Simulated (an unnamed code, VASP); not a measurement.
## Two plane-wave programs on Rh

```
Rh
1.0
     2.67554   -0.00007    0.00002
    -1.33783    2.31613   -0.00005
     0.00016   -0.00032   17.46187
Rh
8
Cartesian
  -0.0005 -0.0008 8.7310
  0.0005 0.0006 0.0000
  0.0001 1.5440 2.1827
  0.0001 1.5443 10.9136
  -0.0004 -0.0011 4.3655
  0.0005 0.0007 13.0964
  1.3373 0.7708 6.5482
  1.3384 0.7725 15.2791
```

Alike in both runs: functional PBEsol; k mesh 12 × 12 × 2; occupations gaussian, width 0.15 eV; no spin polarisation.

The unnamed code relaxed the structure, and its values are those at the end. VASP's run is a single point on that final structure, the one shown.

```csv
,VASP,unnamed code
version,VASP 6.6.1,unnamed code
potentials or method,"VASP PAW PBE potentials, release 64 (Rh_pv)","scalar-relativistic, plane waves, PAW"
plane-wave cutoff (eV),520,420
valence electrons in the cell,120,136
```

```csv
,VASP,unnamed code,unnamed code less VASP
gap on the k mesh at the Fermi level (eV),none,none,-
pressure (GPa),-0.1,0.0,+0.07
```

VASP's potentials were made for PBE, not for PBEsol. A gap of «none» marks a metal or a gap that the smearing closes. The functional is the same, so the differences come from potentials, cutoffs and numerics. VASP's potentials hold 120 valence electrons a cell and the unnamed code's 136, so a difference there can come from the potentials and not from the codes.

Time and hardware:

|  | unnamed code | VASP |
| --- | --- | --- |
| wall time | 126 s | not given |
| run on | 2 threads | 1 core |
| processor | AMD EPYC 9R45 (Zen 5) | virtual AMD Turin |
| launch command | `dft run input.yaml --threads 2 --pin off --max-ram 5120MiB --backend cpu --events-out ev --progress --plain --runs-dir out` | `mpirun -np 1 vasp_std > vasp.out` |

Each time is that of a single run on a shared host, so it is rough. The unnamed code's time covers its whole relaxation, of 5 steps. The unnamed code was a development build.
